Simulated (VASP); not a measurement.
Wanted: the native input for a VASP 6.6.1 run.

- Task: single point
- Functional: r2SCAN
- Potentials or basis: VASP PAW PBE potentials, release 64 (Hg, Te, O)
- Cutoff: 580 eV
- k mesh: 3 × 3 × 1
- Occupations: methfessel-paxton, width 0.1 eV
- Spin: no spin polarisation
- Dipole correction: yes
- Further INCAR settings: ALGO = Normal; EDIFF = 1e-06; NBANDS = 29

The system is Hg2Te2O, a slab with vacuum.

```
Hg Te O
1.0
     4.58074    0.00000    0.00000
    -0.53087    4.54987    0.00000
     0.00000    0.00000   19.85814
Hg Te O
2 2 1
Direct
  0.34422 0.65578 0.45231
  0.13651 0.86349 0.59211
  0.00000 0.00000 0.34746
  0.79229 0.20771 0.48726
  0.43035 0.56965 0.56390
```

The input as run:

POSCAR

```
Hg2Te2O
1.0
    4.5807370000      0.0000000000      0.0000000000
   -0.5308662535      4.5498716997      0.0000000000
    0.0000000000      0.0000000000     19.8581433571
Hg Te O
2 2 1
Direct
    0.3442172841      0.6557827159      0.4523112396
    0.1365069963      0.8634930037      0.5921068826
    0.0000000000      0.0000000000      0.3474645074
    0.7922897122      0.2077102878      0.4872601504
    0.4303485589      0.5696514411      0.5639024393
```

INCAR.step1

```
SYSTEM = Hg2Te2O
  PREC = Accurate
  ENCUT = 580
  ISMEAR = 1
  SIGMA = 0.1
  LREAL = .FALSE.
  LASPH = .TRUE.
  NELM = 120
  LDIPOL = .TRUE.
  IDIPOL = 3
  DIPOL = 0.5 0.5 0.489
  NBANDS = 29
  GGA = PE
  ALGO = Normal
  EDIFF = 1E-5
  LWAVE = .TRUE.
  LCHARG = .FALSE.
  GGA_COMPAT = .FALSE.
  NELMDL = -8
```

INCAR.step2

```
SYSTEM = Hg2Te2O
  PREC = Accurate
  ENCUT = 580
  EDIFF = 1E-6
  ISMEAR = 1
  SIGMA = 0.1
  LREAL = .FALSE.
  LASPH = .TRUE.
  NELM = 120
  ALGO = Normal
  ISIF = 2
  LWAVE = .FALSE.
  LCHARG = .TRUE.
  LDIPOL = .TRUE.
  IDIPOL = 3
  DIPOL = 0.5 0.5 0.489
  METAGGA = R2SCAN
  LMIXTAU = .TRUE.
  LELF = .TRUE.
  LVHAR = .TRUE.
  LVACPOTAV = .TRUE.
  NBANDS = 29
  ISTART = 1
  GGA_COMPAT = .FALSE.
```

KPOINTS

```
Automatic mesh
0
G
  3 3 1
  0 0 0
```

Potentials or basis: VASP PAW PBE potentials, release 64 (Hg, Te, O).

Run with:

```console
$ cat potpaw_PBE.64/Hg/POTCAR potpaw_PBE.64/Te/POTCAR potpaw_PBE.64/O/POTCAR > POTCAR
$ cp INCAR.step1 INCAR
$ mpirun -np 1 vasp_std > vasp.out
$ cp INCAR.step2 INCAR
$ mpirun -np 1 vasp_std > vasp.out
```

It gave:

| Property | Result |
| --- | --- |
| Largest force | 2.233 eV/Å |
| Band gap on the k mesh | 0.14 eV |

Caveat: the k points lie up to 0.46 Å⁻¹ apart; the PAW data sets were made with another functional, which shifts forces and pressure a little; spin-orbit coupling is left out, which moves the levels of the heavy elements.

Wall time 18 min on 1 thread of Intel Xeon 8259CL, with other jobs on the host, peak memory 0.56 GiB.
